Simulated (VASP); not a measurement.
Write the native input for VASP 6.6.1 that does the following.

```yaml
Task: single point
Functional: r2SCAN
Potentials_or_basis: VASP PAW PBE potentials, release 64 (Ru_pv)
Cutoff: 550 eV
k_mesh: 23 × 23 × 13
Occupations: methfessel-paxton, width 0.1 eV
Spin: no spin polarisation
Dipole_correction: no
Further_INCAR_settings: ALGO = Normal; EDIFF = 1e-06; NBANDS = 21
```

The system is Ru.

```
Ru
1.0
     2.70359    0.00000    0.00000
    -1.35180    2.34138    0.00000
     0.00000    0.00000    4.26210
Ru
2
Direct
  0.00000 0.00000 0.00000
  0.33333 0.66667 0.50000
```

These files were run (other wordings do the same):

POSCAR

```
Ru
1.0
    2.7035929104      0.0000000000      0.0000000000
   -1.3517964552      2.3413801419      0.0000000000
    0.0000000000      0.0000000000      4.2620956843
Ru
2
Direct
    0.0000000000      0.0000000000      0.0000000000
    0.3333333333      0.6666666667      0.5000000000
```

INCAR.step1

```
SYSTEM = Ru
ALGO     = Normal         ! electronic algorithm
EDIFF    = 1E-5           ! SCF threshold, eV
ENCUT    = 550            ! plane-wave cutoff, eV
GGA      = PE             ! functional
GGA_COMPAT= .FALSE.      
ISMEAR   = 1              ! smearing method
LASPH    = .TRUE.         ! aspherical terms in the spheres
LCHARG   = .FALSE.        ! write CHGCAR
LREAL    = .FALSE.        ! projectors in reciprocal space
LWAVE    = .TRUE.         ! write WAVECAR
NBANDS   = 21             ! bands
NELM     = 120            ! most SCF steps
PREC     = Accurate       ! precision mode
SIGMA    = 0.1            ! smearing width, eV
```

INCAR.step2

```
SYSTEM = Ru
ALGO     = Normal         ! electronic algorithm
EDIFF    = 1E-6           ! SCF threshold, eV
ENCUT    = 550            ! plane-wave cutoff, eV
GGA_COMPAT= .FALSE.      
ISIF     = 2              ! what is computed and relaxed
ISMEAR   = 1              ! smearing method
ISTART   = 1            
LASPH    = .TRUE.         ! aspherical terms in the spheres
LCHARG   = .FALSE.        ! write CHGCAR
LMIXTAU  = .TRUE.       
LREAL    = .FALSE.        ! projectors in reciprocal space
LWAVE    = .FALSE.        ! write WAVECAR
METAGGA  = R2SCAN         ! meta-GGA
NBANDS   = 21             ! bands
NELM     = 120            ! most SCF steps
PREC     = Accurate       ! precision mode
SIGMA    = 0.1            ! smearing width, eV
```

KPOINTS

```
k-points
0
G
  23 23 13
  0 0 0
```

Potentials or basis: VASP PAW PBE potentials, release 64 (Ru_pv).

Command:

```console
$ cat potpaw_PBE.64/Ru_pv/POTCAR > POTCAR
$ cp INCAR.step1 INCAR
$ mpirun -np 1 vasp_std > vasp.out
$ cp INCAR.step2 INCAR
$ mpirun -np 1 vasp_std > vasp.out
```

Results of the run:

```json
{"Pressure": "1.5 GPa", "Band gap on the k mesh": "zero (bands 14 and 15 overlap by 3.34 eV)"}
```

Caveat: the PAW data sets were made with another functional, which shifts forces and pressure a little.

Wall time 16 min on 1 thread of Oxide Virtual Turin-like Processor (shared host), peak memory 0.28 GiB.
